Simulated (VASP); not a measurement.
Write the native input for VASP 6.6.1 that does the following.

| Property | Result |
| --- | --- |
| Task | single point |
| Functional | PBE |
| Dispersion | D3(BJ) |
| Potentials or basis | VASP PAW PBE potentials, release 64 (S, Sn_d) |
| Cutoff | 400 eV |
| k mesh | 9 × 9 × 1 |
| Occupations | gaussian, width 0.02 eV |
| Spin | no spin polarisation |
| Dipole correction | yes |
| Further INCAR settings | ALGO = Normal; EDIFF = 1e-06; NBANDS = 20; NELMDL = -8 |

The structure of SnS2 lies in POSCAR:

```
SnS2
1.0
    3.5910000000      0.0000000000      0.0000000000
   -1.7955000000      3.1098972250      0.0000000000
    0.0000000000      0.0000000000     31.9155374534
S Sn
2 1
Direct
    0.0000000000      0.0000000000      0.4571355553
    0.6666666667      0.3333333333      0.5428931586
    0.3333333333      0.6666666667      0.5000146772
```

One way to write it, as run:

INCAR

```
SYSTEM = SnS2
ALGO = Normal ; DIPOL = 0.5 0.5 0.500
EDIFF = 1E-6 ; ENCUT = 400
GGA = PE ; GGA_COMPAT = .FALSE.
IDIPOL = 3 ; ISIF = 2
ISMEAR = 0 ; IVDW = 12
LASPH = .TRUE. ; LCHARG = .FALSE.
LDIPOL = .TRUE. ; LREAL = .FALSE.
LWAVE = .FALSE. ; NBANDS = 20
NELM = 120 ; NELMDL = -8
PREC = Accurate ; SIGMA = 0.02
```

KPOINTS

```
k-points
0
G
  9 9 1
  0 0 0
```

Potentials or basis: VASP PAW PBE potentials, release 64 (S, Sn_d).

Command:

```sh
$ cat potpaw_PBE.64/S/POTCAR potpaw_PBE.64/Sn_d/POTCAR > POTCAR
$ mpirun -np 1 vasp_std > vasp.out
```

Results of the run:

| Quantity | Value |
| --- | --- |
| Largest force | 1.786 eV/Å |
| Band gap on the k mesh | 2.04 eV, indirect (least direct gap 2.22 eV) |
| Dispersion energy per atom | -0.248 eV |

Caveat: spin-orbit coupling is left out, which moves the levels of the heavy elements.

Wall time 41 s on 1 thread of Intel(R) Xeon(R) 6975P-C (Granite Rapids), with other jobs on the host, peak memory 0.35 GiB.
